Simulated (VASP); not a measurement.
# Tl18PS8 (a cell with a defect) in VASP: electric field gradients with PBE

Aim: the electric field gradients of Tl18PS8 (a cell with a defect) with PBE.

All numbers are computed with VASP 6.6.1; they aren't measurements. Logs are shortened: lines on timing, memory, paths and dates and some standing lists are left out, and cuts for length are marked.

### Step 1. The cell of the first run

The cell holds a defect, 27 atoms: a = 9.272 Å, b = 9.272 Å, c = 9.272 Å, α = 81.87°, β = 81.87°, γ = 81.87°.

### Step 2. Electric field gradients, PBE

INCAR

```
SYSTEM = Tl18PS8
ALGO = Fast ; EDIFF = 1E-8
ENCUT = 520 ; GGA = PE
ISIF = 2 ; ISMEAR = -1
LASPH = .True. ; LCHARG = .False.
LEFG = .True. ; LREAL = Auto
LWAVE = .False. ; NBANDS = 162
NELECT = 288.0 ; NELM = 100
PREC = Accurate ; SIGMA = 0.01
```

KPOINTS

```
k-points
0
Gamma
  2 2 2
  0 0 0
```

POSCAR

```
Tl18PS8
1.0
    6.0750000000      3.5074028853      6.0633333333
   -6.0750000000      3.5074028853      6.0633333333
    0.0000000000     -7.0148057707      6.0633333333
Tl S P
18 8 1
Direct
    0.0476000000      0.9992000000      0.7189000000
    0.7189000000      0.0476000000      0.9992000000
    0.9992000000      0.7189000000      0.0476000000
    0.3716000000      0.3411000000      0.9966000000
    0.9966000000      0.3716000000      0.3411000000
    0.3411000000      0.9966000000      0.3716000000
    0.7073000000      0.6662000000      0.3289000000
    0.3289000000      0.7073000000      0.6662000000
    0.6662000000      0.3289000000      0.7073000000
    0.3453000000      0.9699000000      0.9986000000
    0.9986000000      0.3453000000      0.9699000000
    0.9699000000      0.9986000000      0.3453000000
    0.6245000000      0.2935000000      0.3358000000
    0.3358000000      0.6245000000      0.2935000000
    0.2935000000      0.3358000000      0.6245000000
    0.9562000000      0.6262000000      0.6726000000
    0.6726000000      0.9562000000      0.6262000000
    0.6262000000      0.6726000000      0.9562000000
    0.0365000000      0.0365000000      0.0365000000
    0.3078333333      0.3078333333      0.3078333333
    0.0294000000      0.6874000000      0.3639000000
    0.3639000000      0.0294000000      0.6874000000
    0.6874000000      0.3639000000      0.0294000000
    0.9792000000      0.3042000000      0.6566000000
    0.6566000000      0.9792000000      0.3042000000
    0.3042000000      0.6566000000      0.9792000000
    0.6405666667      0.6405666667      0.6405666667
```

Potentials or basis: VASP PAW PBE potentials, release 64 (Tl_d, S, P).

Started as:

```console
cat potpaw_PBE.64/Tl_d/POTCAR potpaw_PBE.64/S/POTCAR potpaw_PBE.64/P/POTCAR > POTCAR
mpirun -np 1 vasp_std > vasp.out
```

OUTCAR:

```text
SYSTEM = Tl18PS8
   EDIFF = 1E-8
   ENCUT = 520
   GGA = PE
   ISIF = 2
   ISMEAR = -1
   LASPH = .True.
   LREAL = Auto
   NELECT = 288.0
   NELM = 100
   PREC = Accurate

 ion  position               nearest neighbor table
   1  0.048  0.999  0.719-  24 2.80  22 2.95  19 3.00   8 3.52  12 3.64   2 3.73   3 3.73  16 3.77
                            17 3.78   6 3.91  10 4.00  15 4.05
   2  0.719  0.048  0.999-  25 2.80  23 2.95  19 3.00   9 3.52  10 3.64   3 3.73   1 3.73  17 3.77
                            18 3.78   4 3.91  11 4.00  13 4.05
   3  0.999  0.719  0.048-  26 2.80  21 2.95  19 3.00   7 3.52  11 3.64   2 3.73   1 3.73  18 3.77
                            16 3.78   5 3.91  12 4.00  14 4.05
   4  0.372  0.341  0.997-  20 2.84  26 2.89  23 3.03  10 3.48  11 3.50   9 3.55  15 3.63   2 3.91
                            14 4.02  18 4.08  13 4.12
   5  0.997  0.372  0.341-  20 2.84  24 2.89  21 3.03  11 3.48  12 3.50   7 3.55  13 3.63   3 3.91
                            15 4.02  16 4.08  14 4.12
   6  0.341  0.997  0.372-  20 2.84  25 2.89  22 3.03  12 3.48  10 3.50   8 3.55  14 3.63   1 3.91
                            13 4.02  17 4.08  15 4.12
   7  0.707  0.666  0.329-  27 2.85  25 2.86  21 3.09   3 3.52   5 3.55  14 3.59  18 3.63  13 3.63
                            17 4.07  16 4.14
   8  0.329  0.707  0.666-  27 2.85  26 2.86  22 3.09   1 3.52   6 3.55  15 3.59  16 3.63  14 3.63
                            18 4.07  17 4.14
   9  0.666  0.329  0.707-  27 2.85  24 2.86  23 3.09   2 3.52   4 3.55  13 3.59  17 3.63  15 3.63
[... 14 lines left out ...]
                             3 3.78  15 3.85   9 4.07   5 4.08   7 4.14
  17  0.673  0.956  0.626-  22 2.84  27 2.97  25 2.99  12 3.54   9 3.63  16 3.76  18 3.76   2 3.77
                             1 3.78  13 3.85   7 4.07   6 4.08   8 4.14
  18  0.626  0.673  0.956-  23 2.84  27 2.97  26 2.99  10 3.54   7 3.63  16 3.76  17 3.76   3 3.77
                             2 3.78  14 3.85   8 4.07   4 4.08   9 4.14
  19  0.036  0.036  0.036-  11 2.82  10 2.82  12 2.82   3 3.00   2 3.00   1 3.00
  20  0.308  0.308  0.308-   6 2.84   5 2.84   4 2.84  14 2.97  13 2.97  15 2.97
  21  0.029  0.687  0.364-  14 2.82  16 2.84  12 2.85   3 2.95   5 3.03   7 3.09
  22  0.364  0.029  0.687-  15 2.82  17 2.84  10 2.85   1 2.95   6 3.03   8 3.09
  23  0.687  0.364  0.029-  13 2.82  18 2.84  11 2.85   2 2.95   4 3.03   9 3.09
  24  0.979  0.304  0.657-   1 2.80   9 2.86   5 2.89  15 2.94  16 2.99  11 3.02
  25  0.657  0.979  0.304-   2 2.80   7 2.86   6 2.89  13 2.94  17 2.99  12 3.02
  26  0.304  0.657  0.979-   3 2.80   8 2.86   4 2.89  14 2.94  18 2.99  10 3.02
  27  0.641  0.641  0.641-   9 2.85   8 2.85   7 2.85  17 2.97  16 2.97  18 2.97

  LATTYP: Found a trigonal (rhomboedric) cell.
 ALAT       =     9.2720823503
 COS(alpha) =     0.1414452410

  Lattice vectors:

 A1 = (   6.0750000000,   3.5074028853,   6.0633333333)
 A2 = (  -6.0750000000,   3.5074028853,   6.0633333333)
 A3 = (   0.0000000000,  -7.0148057707,   6.0633333333)

Analysis of symmetry for initial positions (statically):
=====================================================================
 Subroutine PRICEL returns:
 Original cell was already a primitive cell.

 Routine SETGRP: Setting up the symmetry group for a
 trigonal (rhombohedral) supercell.

 Subroutine GETGRP returns: Found  3 space group operations
 (whereof  3 operations were pure point group operations)
 out of a pool of 12 trial point group operations.

The static configuration has the point symmetry C_3 .

Analysis of symmetry for dynamics (positions and initial velocities):
=====================================================================
 Subroutine PRICEL returns:
 Original cell was already a primitive cell.

 Routine SETGRP: Setting up the symmetry group for a
 trigonal (rhombohedral) supercell.

 Subroutine GETGRP returns: Found  3 space group operations
 (whereof  3 operations were pure point group operations)
 out of a pool of 12 trial point group operations.

The dynamic configuration has the point symmetry C_3 .

 Subroutine INISYM returns: Found  3 space group operations
 (whereof  3 operations are pure point group operations),
 and found     1 'primitive' translations

----------------------------------------------------------------------------------------

                                     Primitive cell

  volume of cell :     775.1659

  direct lattice vectors                    reciprocal lattice vectors
     6.075000000  3.507402885  6.063333333     0.082304527  0.047518541  0.054975261
    -6.075000000  3.507402885  6.063333333    -0.082304527  0.047518541  0.054975261
     0.000000000 -7.014805771  6.063333333     0.000000000 -0.095037081  0.054975261

  length of vectors
     9.272082350  9.272082350  9.272082350     0.109792195  0.109792195  0.109792195

  position of ions in fractional coordinates (direct lattice)
     0.047600000  0.999200000  0.718900000
     0.718900000  0.047600000  0.999200000
     0.999200000  0.718900000  0.047600000
     0.371600000  0.341100000  0.996600000
[... 109 lines left out ...]
   NFREE  =      0    steps in history (QN), initial steepest desc. (CG)
   ISIF   =      2    stress and relaxation
   ISYM   =      2    0-nonsym 1-usesym 2-fastsym
   POTIM  = 0.5000    time-step for ionic-motion
   TEBEG  =    0.0;   TEEND  =   0.0 temperature during run
   PSTRESS=    0.0 pullay stress
   NELECT =     288.0000    total number of electrons
   NUPDOWN=      -1.0000    fix difference up-down
   EMIN   =  10.00;   EMAX   =-10.00  energy-range for DOS
   EFERMI =   0.00;   METHOD = LEGACY
   ISMEAR =    -1;   SIGMA  =   0.01  broadening in eV -4-tet -1-fermi 0-gaus
   EFERMI_NEDOS =   21; number of points for ismear=-14 and -15
   IALGO  =     68    algorithm
   IMIX   =      4    mixing-type and parameters
     AMIX     =   0.40;   BMIX     =  1.00
     AMIX_MAG =   1.60;   BMIX_MAG =  1.00
  volume/ion in A,a.u.               =      28.71       193.74
  Fermi-wavevector in a.u.,A,eV,Ry     =   1.176903  2.224025 18.845449  1.385101
  Thomas-Fermi vector in A             =   2.313259
   LORBIT       =      0    0 simple, 1 ext, 2 COOP (PROOUT), +10 PAW based schemes
   GGA     = PE    functional components
   LHFCALC =     F    Hartree Fock is set to
   AEXX    =    0.0000 exact exchange contribution
   IVDW    =     0    specifies the selected vdW correction
   LEPSILON=     F    determine dielectric tensor
   LRPA    =     F    only Hartree local field effects (RPA)
 non-spin polarized calculation
 RMM-DIIS sequential band-by-band and
  energy-cutoff  :      520.00
  volume of cell :      775.17
 maximum number of plane-waves:     20892
 NGX is ok and might be reduce to    70
   NGX = 35   NGY = 35   NGZ = 35

 number of electron     287.9999989 magnetization

 Free energy of the ion-electron system (eV)
  ---------------------------------------------------
  ext. energy  EPLUGINS =         0.00000000
  ---------------------------------------------------
  free energy    TOTEN  =       -79.95859772 eV

  energy without entropy =      -79.95859772  energy(sigma->0) =      -79.95859772

 E-fermi :   5.3013     XC(G=0):  -9.4197

 val. band max:        5.0503203804   @ k =   0.0000   0.0000   0.0000
 cond. band min:       5.5538458423   @ k =   0.5000   0.5000   0.0000
 fundamental gap:      0.5035254618
 Fermi energy:         5.3012587194

 k-point     1 :       0.0000    0.0000    0.0000
  band No.  band energies     occupation
      1      -7.9629      2.00000
      2      -7.8668      2.00000
      3      -7.7804      2.00000
      4      -7.7701      2.00000
      5      -7.7701      2.00000
      6      -7.7514      2.00000
[... 625 lines left out ...]
    155       7.8901      0.00000
    156       8.0653      0.00000
 [bands above 156 left out]

------------------------ aborting loop because EDIFF is reached ----------------------------------------

  FORCE on cell =-STRESS in cart. coord.  units (eV):
  Direction    XX          YY          ZZ          XY          YZ          ZX
  --------------------------------------------------------------------------------------
  -------------------------------------------------------------------------------------
  Total       20.5161763     20.5161763     20.9964397     -0.0000003     -0.0000000      0.0000000
  in kB       42.4045416     42.4045416     43.3971899     -0.0000007     -0.0000000      0.0000000
  external PRESSURE =      42.7354244 kB  Pullay stress =       0.0000000 kB

 VOLUME and BASIS-vectors are now :
 -----------------------------------------------------------------------------
  energy-cutoff  :      520.00
  volume of cell :      775.17
      direct lattice vectors                 reciprocal lattice vectors
     6.075000000  3.507402885  6.063333333     0.082304527  0.047518541  0.054975261
    -6.075000000  3.507402885  6.063333333    -0.082304527  0.047518541  0.054975261
     0.000000000 -7.014805771  6.063333333     0.000000000 -0.095037081  0.054975261

 POSITION                                       TOTAL-FORCE (eV/Angst)
 -----------------------------------------------------------------------------------
     -5.78097     -1.37139     10.70603         0.080838     -0.094446     -0.117013
      4.07815     -4.32077     10.70603         0.041374      0.117230     -0.117013
      1.70282      5.69216     10.70603        -0.122211     -0.022785     -0.117013
      0.18529     -4.49123     10.36406         0.017260      0.147759     -0.021470
      3.79688      2.40608     10.36406        -0.136593     -0.058932     -0.021470
     -3.98216      2.08515     10.36406         0.119333     -0.088827     -0.021470
[... 19 lines left out ...]
     -2.14083     -3.49899     11.76287         0.000275     -0.194143     -0.001606
      0.00000     -0.00000     11.65191        -0.000000      0.000000     -0.250023
 -----------------------------------------------------------------------------------
    total drift:                                0.000000     -0.000000      0.014729

  FREE ENERGIE OF THE ION-ELECTRON SYSTEM (eV)
  ---------------------------------------------------
  free  energy   TOTEN  =       -79.9585977238 eV

  energy  without entropy=      -79.9585977238  energy(sigma->0) =      -79.95859772

 Electric field gradients (V/A^2)
---------------------------------------------------------------------
 ion       V_xx      V_yy      V_zz      V_xy      V_xz      V_yz
---------------------------------------------------------------------
   1     -36.904    68.667   -31.762    66.908    71.158   -67.208
   2     100.218   -68.456   -31.762    12.260    22.625    95.229
   3     -15.670    47.432   -31.762   -79.168   -93.783   -28.021
   4      29.928    -0.776   -29.152     7.463    67.625    61.117
   5      13.363    15.789   -29.152   -17.027   -86.742    28.006
   6       0.437    28.715   -29.152     9.564    19.117   -89.123
[... 19 lines left out ...]
  26       6.850     3.053    -9.902    -0.971     2.301    -2.189
  27      -3.142    -3.142     6.285    -0.000     0.000     0.000
---------------------------------------------------------------------

 Electric field gradients after diagonalization (V/A^2)
 (convention: |V_zz| > |V_xx| > |V_yy|)
----------------------------------------------------------------------
 ion       V_xx      V_yy      V_zz     asymmetry (V_yy - V_xx)/ V_zz
----------------------------------------------------------------------
   1     110.357    36.832  -147.189       0.500
   2     110.357    36.832  -147.189       0.500
   3     110.357    36.832  -147.189       0.500
   4      93.619     4.803   -98.422       0.902
   5      93.619     4.803   -98.422       0.902
   6      93.619     4.803   -98.422       0.902
[... 19 lines left out ...]
  26       7.531     2.990   -10.521       0.432
  27      -3.142    -3.142     6.285       0.000
----------------------------------------------------------------------

           NMR quadrupolar parameters

 Cq : quadrupolar parameter    Cq=e*Q*V_zz/h
 eta: asymmetry parameters     (V_yy - V_xx)/ V_zz
 Q  : nuclear electric quadrupole moment in mb (millibarn)
----------------------------------------------------------------------
 ion       Cq(MHz)       eta       Q (mb)
----------------------------------------------------------------------
   1      -0.356       0.500       1.000
   2      -0.356       0.500       1.000
   3      -0.356       0.500       1.000
   4      -0.238       0.902       1.000
   5      -0.238       0.902       1.000
   6      -0.238       0.902       1.000
[... 19 lines left out ...]
  26      -0.025       0.432       1.000
  27       0.015       0.000       1.000
----------------------------------------------------------------------
```

It took 10 min on 1 thread of Intel Xeon 6975P-C (Granite Rapids), shared host; peak memory 0.89 GiB.

Results:

```
Free energy                             : -79.9586 eV
Largest force                           : 0.273 eV/Å
Largest electric field gradient by atom : Tl -147.2, -98.4, -236.9, +112.4, -136.6, +150.1 (each value once); S -14.1, -13.1, -16.3, -10.5 (each value once); P +6.3 V/Å²
```

Forces on the atoms (eV/Å):
```
Tl   0.081 -0.094 -0.117
Tl   0.041  0.117 -0.117
Tl  -0.122 -0.023 -0.117
Tl   0.017  0.148 -0.021
Tl  -0.137 -0.059 -0.021
Tl   0.119 -0.089 -0.021
Tl   0.116 -0.246  0.000
Tl   0.155  0.224  0.000
Tl  -0.272  0.023  0.000
Tl   0.170 -0.013  0.075
Tl  -0.074  0.153  0.075
Tl  -0.096 -0.140  0.075
Tl   0.001 -0.066  0.115
Tl   0.057  0.034  0.115
Tl  -0.058  0.032  0.115
Tl  -0.124 -0.175 -0.069
Tl   0.213 -0.020 -0.069
Tl  -0.090  0.195 -0.069
S    0.000  0.000  0.068
S    0.000  0.000 -0.077
S    0.106 -0.003  0.105
S   -0.051  0.093  0.105
S   -0.055 -0.090  0.105
S    0.168  0.097 -0.002
S   -0.168  0.097 -0.002
S    0.000 -0.194 -0.002
P    0.000  0.000 -0.250
```

Levels at points of the mesh, in eV from the Fermi level:
| k point | band 142 | band 143 | band 144 | band 145 | band 146 | band 147 |
| --- | --- | --- | --- | --- | --- | --- |
| (0.00, 0.00, 0.00) | -0.46 | -0.46 | -0.25 | 0.36 | 0.52 | 0.62 |
| (0.50, 0.00, 0.00) | -0.96 | -0.55 | -0.40 | 0.28 | 0.30 | 0.38 |
| (0.50, 0.50, 0.00) | -1.19 | -1.10 | -0.43 | 0.25 | 0.78 | 0.93 |
| (0.50, 0.50, 0.50) | -1.17 | -1.09 | -1.09 | 1.62 | 1.62 | 1.75 |

Electric field gradients, principal values (V/Å²):
| atom | least | middle | greatest (by size) |
| --- | --- | --- | --- |
| 1 Tl | 36.832 | 110.357 | -147.189 |
| 2 Tl | 36.832 | 110.357 | -147.189 |
| 3 Tl | 36.832 | 110.357 | -147.189 |
| 4 Tl | 4.803 | 93.619 | -98.422 |
| 5 Tl | 4.803 | 93.619 | -98.422 |
| 6 Tl | 4.803 | 93.619 | -98.422 |
| 7 Tl | 47.042 | 189.862 | -236.904 |
| 8 Tl | 47.042 | 189.862 | -236.904 |
| 9 Tl | 47.042 | 189.862 | -236.904 |
| 10 Tl | -11.218 | -101.202 | 112.420 |
| 11 Tl | -11.218 | -101.202 | 112.420 |
| 12 Tl | -11.218 | -101.202 | 112.420 |
| 13 Tl | 22.668 | 113.968 | -136.636 |
| 14 Tl | 22.668 | 113.968 | -136.636 |
| 15 Tl | 22.668 | 113.968 | -136.636 |
| 16 Tl | -2.779 | -147.359 | 150.138 |
| 17 Tl | -2.779 | -147.359 | 150.138 |
| 18 Tl | -2.779 | -147.359 | 150.138 |
| 19 S | 7.068 | 7.068 | -14.136 |
| 20 S | 6.552 | 6.552 | -13.103 |
| 21 S | 6.432 | 9.912 | -16.343 |
| 22 S | 6.432 | 9.912 | -16.343 |
| 23 S | 6.432 | 9.912 | -16.343 |
| 24 S | 2.990 | 7.531 | -10.521 |
| 25 S | 2.990 | 7.531 | -10.521 |
| 26 S | 2.990 | 7.531 | -10.521 |
| 27 P | -3.142 | -3.142 | 6.285 |

Caveat: the cell carries a net charge on a neutralising background, which shifts energy and pressure; the cell is charged against a uniform background, so pressure and absolute levels hang on convention; without QUAD_EFG the Cq values of the log hold for a quadrupole moment of 1 mb, not for the nuclei; spin-orbit coupling is left out, which moves the levels of the heavy elements.
